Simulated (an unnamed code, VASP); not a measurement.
KIr4 in VASP and in the unnamed code

```
K Ir
1.0
    -5.41700    0.00037   -0.00412
    -1.35085   -4.05118    4.14642
    -1.35173    4.05153    4.14662
K Ir
2 8
Direct
  0.00083 0.00000 0.00001
  0.50085 0.99999 0.00002
  0.67398 0.49678 0.80699
  0.17395 0.49678 0.80702
  0.82570 0.19299 0.50317
  0.32575 0.19304 0.50312
  0.82565 0.50321 0.19298
  0.32562 0.50323 0.19297
  0.67381 0.80697 0.49686
  0.17386 0.80701 0.49684
```

Change from the starting cell: cell x2, atoms moved at random (sigma 0.1 Å) and cell strained at random (1.5 %), then relaxed without symmetry.

Alike in both runs: functional PBE; k mesh 4 × 4 × 4; occupations gaussian, width 0.2 eV; no spin polarisation.

The unnamed code relaxed the structure, and its values are those at the end. VASP's run is a single point on that final structure, the one shown.

|  | VASP | unnamed code |
| --- | --- | --- |
| version | VASP 6.6.1 | unnamed code |
| potentials or method | VASP PAW PBE potentials, release 64 (K_sv, Ir) | scalar-relativistic, plane waves, PAW |
| plane-wave cutoff (eV) | 520 | 420 |
| valence electrons in the cell | 90 | 154 |

|  | VASP | unnamed code | unnamed code less VASP |
| --- | --- | --- | --- |
| gap on the k mesh at the Fermi level (eV) | none | none | - |
| pressure (GPa) | 0.2 | 0.0 | -0.20 |
| rms of the force components (eV/Å) | 0.009 | 0.002 | -0.0070 |

A gap of «none» marks a metal or a gap that the smearing closes. VASP's potentials hold 90 valence electrons a cell and the unnamed code's 154, so a difference there can come from the potentials and not from the codes.

Neither program's run includes spin-orbit coupling.

Run times:

- unnamed code: 7.4 min of wall time on 1 thread of an Arm Neoverse V1, started by `dft run input.yaml --threads 1 --pin off --max-ram 2560MiB --backend cpu --events-out ev --progress --plain --runs-dir out`.

Each run was timed once on a host shared with other jobs, which can slow it. The unnamed code's time covers its whole relaxation, of 6 steps. The unnamed code was a development build.
